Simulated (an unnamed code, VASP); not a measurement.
# Two plane-wave programs on BeBCl2

```
CELL_PARAMETERS angstrom
3.21063 0.00000 0.00000
-1.60531 2.78049 0.00000
0.00000 0.00000 14.89723
ATOMIC_POSITIONS crystal
Be 0.33333 0.66667 0.89049
Be 0.66667 0.33333 0.10951
B 0.66667 0.33333 0.38965
B 0.33333 0.66667 0.61035
Cl 0.66667 0.33333 0.81890
Cl 0.00000 0.00000 0.00000
Cl 0.33333 0.66667 0.18110
Cl 0.00000 0.00000 0.50000
```

Alike in both runs: task relaxation of cell and atoms; functional PBE; k mesh 12 × 12 × 4; occupations gaussian, width 0.1 eV; no spin polarisation.

|  | VASP | unnamed code |
| --- | --- | --- |
| version | VASP 6.6.1 | unnamed code |
| potentials or method | VASP PAW PBE potentials, release 64 (Be, B, Cl) | scalar-relativistic, plane waves, PAW |
| plane-wave cutoff (eV) | 600 | 420 |
| valence electrons in the cell | 38 | 38 |

|  | VASP | unnamed code | unnamed code less VASP |
| --- | --- | --- | --- |
| gap on the k mesh at the Fermi level, each at its own relaxed structure (eV) | none | none | - |
| relaxed volume (Å³/atom) | 16.68 | 16.68 | -0.002 |
| relaxed length of the cell vector where the two differ most in proportion (Å) | 3.213 | 3.213 | -0.0003 |

A gap of «none» marks a metal or a gap that the smearing closes.

Time and hardware:

|  | VASP | unnamed code |
| --- | --- | --- |
| wall time | not given | 57 s |
| run on | 1 core | 1 thread |
| processor | virtual AMD Turin | Intel Xeon at 2.7 GHz |
| launch command | `mpirun -np 1 vasp_std > vasp.out` | `dft run input.yaml --threads 1 --pin off --max-ram 2560MiB --backend cpu --events-out ev --progress --plain --runs-dir out` |

Each run was timed once on a shared host, so it is rough. The unnamed code's time covers its whole relaxation, of 4 steps. The unnamed code was a development build.
